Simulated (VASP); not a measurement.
# CuAu12 in VASP: relaxation of the atoms with PBE

Aim: the relaxation of the atoms of CuAu12 with PBE.

All numbers are computed with VASP 6.6.1; they aren't measurements. Logs are shortened: lines on timing, memory, paths and dates and some standing lists are left out, and cuts for length are marked.

### 1 The cell of the first run

The cell holds a slab with vacuum, 13 atoms: a = 5.770 Å, b = 5.770 Å, c = 17.711 Å, α = 90.00°, β = 90.00°, γ = 60.00°.

### 2 Relaxation of the atoms, PBE

INCAR

```
ALGO     = Normal         # electronic algorithm
EDIFF    = 1E-6           # SCF threshold, eV
EDIFFG   = -0.08          # ionic threshold
ENCUT    = 520            # plane-wave cutoff, eV
GGA      = PE             # functional
IBRION   = 2              # ionic algorithm
ISIF     = 2              # what is computed and relaxed
ISMEAR   = -1             # smearing method
LASPH    = T              # aspherical terms in the spheres
LCHARG   = F              # write CHGCAR
LREAL    = F              # projectors in reciprocal space
LUSENCCL = F            
LWAVE    = F              # write WAVECAR
NELM     = 80             # most SCF steps
NSW      = 45             # ionic steps
PREC     = Accurate       # precision mode
SIGMA    = 0.05           # smearing width, eV
```

KPOINTS

```
k-points
0
Gamma
  3 3 1
```

POSCAR

```
CuAu12
1.0
    5.7699910000      0.0000000000      0.0000000000
    2.8849960000      4.9969590000      0.0000000000
    0.0000000000      0.0000000000     17.7111780000
Au Cu
12 1
Selective dynamics
Direct
    0.1666667000      0.1666667000      0.0564615000  F F F
    0.6666667000      0.1666667000      0.0564615000  F F F
    0.1666667000      0.6666667000      0.0564615000  F F F
    0.6666667000      0.6666667000      0.0564615000  F F F
   -0.1666667000      0.3333333000      0.1894617000  T T T
    0.3333333000      0.3333333000      0.1894617000  T T T
   -0.1666667000      0.8333333000      0.1894617000  T T T
    0.3333333000      0.8333333000      0.1894617000  T T T
    0.0000000000      0.0000000000      0.3224618000  T T T
    0.5000000000      0.0000000000      0.3224618000  T T T
    0.0000000000      0.5000000000      0.3224618000  T T T
    0.5000000000      0.5000000000      0.3224618000  T T T
    0.8178183000      0.8346647000      0.4489356000  T T T
```

Potentials or basis: VASP PAW PBE potentials, release 64 (Au, Cu).

Launch:

```console
> cat potpaw_PBE.64/Au/POTCAR potpaw_PBE.64/Cu/POTCAR > POTCAR
> mpirun -np 1 vasp_std > vasp.out
```

OUTCAR:

```text
EDIFF = 1E-6
   EDIFFG = -0.08
   ENCUT = 520
   GGA = PE
   IBRION = 2
   ISIF = 2
   ISMEAR = -1
   LASPH = T
   LREAL = F
   NELM = 80
   NSW = 45
   PREC = Accurate

 ion  position               nearest neighbor table
   1  0.167  0.167  0.056-   4 2.88   4 2.88   2 2.88   2 2.88   3 2.88   3 2.88   6 2.88   5 2.88
                             8 2.88
   2  0.667  0.167  0.056-   3 2.88   3 2.88   1 2.88   1 2.88   4 2.88   4 2.88   5 2.88   6 2.88
                             7 2.88
   3  0.167  0.667  0.056-   2 2.88   2 2.88   4 2.88   4 2.88   1 2.88   1 2.88   8 2.88   7 2.88
                             6 2.88
   4  0.667  0.667  0.056-   1 2.88   1 2.88   3 2.88   3 2.88   2 2.88   2 2.88   7 2.88   8 2.88
                             5 2.88
   5  0.833  0.333  0.189-  12 2.88   9 2.88  11 2.88   8 2.88   8 2.88   6 2.88   6 2.88   7 2.88
                             7 2.88   2 2.88   1 2.88   4 2.88
   6  0.333  0.333  0.189-  11 2.88  10 2.88  12 2.88   7 2.88   7 2.88   5 2.88   5 2.88   8 2.88
                             8 2.88   1 2.88   2 2.88   3 2.88
   7  0.833  0.833  0.189-  10 2.88  11 2.88   9 2.88   6 2.88   6 2.88   8 2.88   8 2.88   5 2.88
                             5 2.88   4 2.88   3 2.88   2 2.88
   8  0.333  0.833  0.189-   9 2.88  12 2.88  10 2.88   5 2.88   5 2.88   7 2.88   7 2.88   6 2.88
                             6 2.88   3 2.88   4 2.88   1 2.88
   9  0.000  0.000  0.322-  13 2.83   8 2.88   5 2.88   7 2.88  12 2.88  12 2.88  10 2.88  10 2.88
                            11 2.88  11 2.88
  10  0.500  0.000  0.322-  13 2.75   7 2.88   6 2.88   8 2.88  11 2.88  11 2.88   9 2.88   9 2.88
                            12 2.88  12 2.88
  11  0.000  0.500  0.322-  13 2.80   6 2.88   7 2.88   5 2.88  10 2.88  10 2.88  12 2.88  12 2.88
                             9 2.88   9 2.88
  12  0.500  0.500  0.322-   5 2.88   8 2.88   6 2.88   9 2.88   9 2.88  11 2.88  11 2.88  10 2.88
                            10 2.88
  13  0.818  0.835  0.449-  10 2.75  11 2.80   9 2.83

  LATTYP: Found a hexagonal cell.
 ALAT       =     5.7699914357
 C/A-ratio  =     3.0695328056

  Lattice vectors:

 A1 = (  -2.8849960000,  -4.9969590000,   0.0000000000)
 A2 = (   5.7699910000,   0.0000000000,   0.0000000000)
 A3 = (   0.0000000000,   0.0000000000,  17.7111780000)

Analysis of symmetry for initial positions (statically):
=====================================================================
 Subroutine PRICEL returns:
 Original cell was already a primitive cell.

 Routine SETGRP: Setting up the symmetry group for a
 hexagonal supercell.

 Subroutine GETGRP returns: Found  1 space group operations
 (whereof  1 operations were pure point group operations)
 out of a pool of 24 trial point group operations.

The static configuration has the point symmetry C_1 .

Analysis of symmetry for dynamics (positions and initial velocities):
=====================================================================
 Subroutine PRICEL returns:
 Original cell was already a primitive cell.

 Routine SETGRP: Setting up the symmetry group for a
 hexagonal supercell.

[... 153 lines left out ...]
  energy-cutoff  :      520.00
  volume of cell :      510.66
 maximum number of plane-waves:     13793
 NGX is ok and might be reduce to    48

--------------------------------------- Ionic step        1  -------------------------------------------

 number of electron     143.0000026 magnetization

 Free energy of the ion-electron system (eV)
  ---------------------------------------------------
  ext. energy  EPLUGINS =         0.00000000
  ---------------------------------------------------
  free energy    TOTEN  =       -38.00490166 eV

  energy without entropy =      -37.91516432  energy(sigma->0) =      -37.96003299

------------------------ aborting loop because EDIFF is reached ----------------------------------------

  FORCE on cell =-STRESS in cart. coord.  units (eV):
  Direction    XX          YY          ZZ          XY          YZ          ZX
  --------------------------------------------------------------------------------------
  -------------------------------------------------------------------------------------
  Total        2.5521654      2.5444748      3.0301847     -0.0269559     -0.0168703      0.0963512
  in kB        8.0073908      7.9832616      9.5071713     -0.0845740     -0.0529305      0.3023009
  external PRESSURE =       8.4992746 kB  Pullay stress =       0.0000000 kB
[... 122 lines left out ...]
  FREE ENERGIE OF THE ION-ELECTRON SYSTEM (eV)
  ---------------------------------------------------
  free  energy   TOTEN  =       -38.3045489595 eV

  energy  without entropy=      -38.2049279262  energy(sigma->0) =      -38.25473844

[... ionic steps 4 to 34 ...]

--------------------------------------- Ionic step       35  -------------------------------------------

 number of electron     143.0000014 magnetization

------------------------ aborting loop because EDIFF is reached ----------------------------------------
[... 89 lines left out ...]
--------------------------------------- Ionic step       37  -------------------------------------------

 number of electron     143.0000015 magnetization

 Free energy of the ion-electron system (eV)
  ---------------------------------------------------
  ext. energy  EPLUGINS =         0.00000000
  ---------------------------------------------------
  free energy    TOTEN  =       -38.75776140 eV

  energy without entropy =      -38.73395212  energy(sigma->0) =      -38.74585676

 E-fermi :   1.2451     XC(G=0):  -6.6846

 val. band max:        0.9408495301   @ k =   0.3333   0.3333   0.0000
 cond. band min:       1.3747612046   @ k =   0.3333   0.3333   0.0000
 fundamental gap:      0.4339116745
 Fermi energy:         1.2450736103

 k-point     1 :       0.0000    0.0000    0.0000
  band No.  band energies     occupation
      1      -7.0776      2.00000
      2      -6.2317      2.00000
      3      -5.6047      2.00000
      4      -5.2348      2.00000
      5      -5.0823      2.00000
      6      -5.0728      2.00000
[... 419 lines left out ...]
     82       6.0161      0.00000
     83       6.0421      0.00000
 [bands above 83 left out]

------------------------ aborting loop because EDIFF is reached ----------------------------------------

  FORCE on cell =-STRESS in cart. coord.  units (eV):
  Direction    XX          YY          ZZ          XY          YZ          ZX
  --------------------------------------------------------------------------------------
  -------------------------------------------------------------------------------------
  Total      -17.5762932    -17.5525306      0.8838816      0.0003395      0.0176894     -0.0140243
  in kB      -55.1454268    -55.0708719      2.7731687      0.0010652      0.0555003     -0.0440012
  external PRESSURE =     -35.8143767 kB  Pullay stress =       0.0000000 kB
[... 28 lines left out ...]
  FREE ENERGIE OF THE ION-ELECTRON SYSTEM (eV)
  ---------------------------------------------------
  free  energy   TOTEN  =       -38.7577614018 eV

  energy  without entropy=      -38.7339521161  energy(sigma->0) =      -38.74585676

 reached required accuracy - stopping structural energy minimisation
```

OSZICAR:

```text
N       E                     dE             d eps       ncg     rms          rms(c)
DAV:   1     0.107867979558E+04    0.10787E+04   -0.64249E+04   850   0.152E+03
DAV:   2     0.564855814365E+02   -0.10222E+04   -0.93653E+03   923   0.329E+02
DAV:   3    -0.368467339826E+02   -0.93332E+02   -0.84634E+02  1044   0.987E+01
DAV:   4    -0.411640522688E+02   -0.43173E+01   -0.42203E+01  1076   0.221E+01
[... 527 lines left out ...]
DAV:   5    -0.387577571850E+02    0.70837E-03   -0.29303E-03  1292   0.452E-01    0.248E-02
DAV:   6    -0.387577667420E+02   -0.95570E-05   -0.12301E-04   972   0.509E-02    0.209E-02
DAV:   7    -0.387577641912E+02    0.25507E-05   -0.81873E-06   983   0.142E-02    0.151E-02
DAV:   8    -0.387577607488E+02    0.34424E-05   -0.15047E-05  1247   0.210E-02    0.302E-03
DAV:   9    -0.387577614018E+02   -0.65295E-06   -0.41138E-07   554   0.414E-03
  37 F= -.38757761E+02 E0= -.38745857E+02  d E =-.433366E-02
```

CONTCAR:

```text
CuAu12
    1.000000000000000
     5.7699910000000001    0.0000000000000000    0.0000000000000000
     2.8849960000000001    4.9969590000000004    0.0000000000000000
     0.0000000000000000    0.0000000000000000   17.7111780000000003
  Au              Cu
    12     1
Selective dynamics
Direct
[... 14 lines left out ...]
  0.00000000E+00  0.00000000E+00  0.00000000E+00
  0.00000000E+00  0.00000000E+00  0.00000000E+00
  0.00000000E+00  0.00000000E+00  0.00000000E+00
  0.00000000E+00  0.00000000E+00  0.00000000E+00
  0.00000000E+00  0.00000000E+00  0.00000000E+00
  0.00000000E+00  0.00000000E+00  0.00000000E+00
  0.00000000E+00  0.00000000E+00  0.00000000E+00
  0.00000000E+00  0.00000000E+00  0.00000000E+00
  0.00000000E+00  0.00000000E+00  0.00000000E+00
  0.00000000E+00  0.00000000E+00  0.00000000E+00
  0.00000000E+00  0.00000000E+00  0.00000000E+00
  0.00000000E+00  0.00000000E+00  0.00000000E+00
  0.00000000E+00  0.00000000E+00  0.00000000E+00
```

It took 31 min on 1 × NVIDIA H100 80GB with 1 thread of AMD EPYC 7R13 (Zen 3), shared host; peak memory 1.6 GiB.

What came out:

| Quantity | Value |
| --- | --- |
| Free energy | -38.7578 eV |
| Energy gained by relaxing | 57.9 meV/atom |
| Ionic steps | 37 |
| Band gap on the k mesh | zero (an odd number of electrons rules out a gap without spin polarisation) |

The path:
```
step  energy change (eV)  largest force on free atoms (eV/Å)  pressure (GPa)
   1              0.0000                              1.3495            0.85
   2             -0.1572                              1.0661            0.71
   3             -0.2996                              0.6497            0.71
   4             -0.3014                              0.5308            0.66
   5             -0.3544                              0.2141            0.61
   6             -0.3670                              0.2467            0.60
   7             -0.3817                              0.2435            0.51
   8             -0.3926                              0.3579            0.40
   9             -0.4042                              0.2619            0.26
  10             -0.4255                              0.2866           -0.11
  11             -0.4229                              0.6189           -0.80
  12             -0.4306                              0.4530           -0.46
  13             -0.4381                              0.4272           -0.56
  14             -0.4596                              0.3562           -0.83
  15             -0.4974                              0.2593           -1.35
  16             -0.5564                              0.3564           -2.26
  17             -0.5396                              0.9454           -3.50
  18             -0.5795                              0.5571           -2.82
  19             -0.6004                              0.5050           -3.02
  20             -0.6340                              0.3594           -3.55
  21             -0.6352                              0.3385           -3.66
  22             -0.6485                              0.3150           -3.63
  23             -0.6733                              0.2469           -3.49
  24             -0.6510                              0.7539           -3.12
  25             -0.6771                              0.3003           -3.40
  26             -0.6929                              0.1864           -3.31
  27             -0.6968                              0.3801           -3.22
  28             -0.7085                              0.2706           -3.24
  29             -0.7172                              0.1768           -3.24
  30             -0.7260                              0.1216           -3.29
  31             -0.7310                              0.1598           -3.34
  32             -0.7384                              0.1155           -3.40
  33             -0.7447                              0.0852           -3.50
  34             -0.7451                              0.0953           -3.53
  35             -0.7485                              0.0991           -3.53
  36             -0.7485                              0.0812           -3.53
  37             -0.7529                              0.0719           -3.58
```

Final structure:
```cif
data_structure
_symmetry_space_group_name_H-M 'P 1'
_symmetry_Int_Tables_number 1
_cell_length_a 5.7700
_cell_length_b 5.7700
_cell_length_c 17.7112
_cell_angle_alpha 90.000
_cell_angle_beta 90.000
_cell_angle_gamma 60.000
_cell_volume 510.66
loop_
_atom_site_label
_atom_site_type_symbol
_atom_site_fract_x
_atom_site_fract_y
_atom_site_fract_z
_atom_site_occupancy
Au1 Au 0.16667 0.16667 0.05646 1
Au2 Au 0.66667 0.16667 0.05646 1
Au3 Au 0.16667 0.66667 0.05646 1
Au4 Au 0.66667 0.66667 0.05646 1
Au5 Au 0.83120 0.33343 0.21713 1
Au6 Au 0.33101 0.33412 0.21792 1
Au7 Au 0.83130 0.83358 0.20559 1
Au8 Au 0.33073 0.83346 0.21755 1
Au9 Au 0.00022 0.00286 0.36643 1
Au10 Au 0.49130 0.00364 0.36953 1
Au11 Au 0.00039 0.49508 0.36741 1
Au12 Au 0.49783 0.50016 0.37239 1
Cu1 Cu 0.83809 0.83172 0.47379 1
```

Caveat: the k points lie up to 0.42 Å⁻¹ apart, too coarse for converged energies and pressures of a metal; there is no dipole correction, which matters where the two faces differ; spin-orbit coupling is left out, which moves the levels of the heavy elements.

The gap in the log of VASP goes by the Fermi energy; the results here count the filled bands.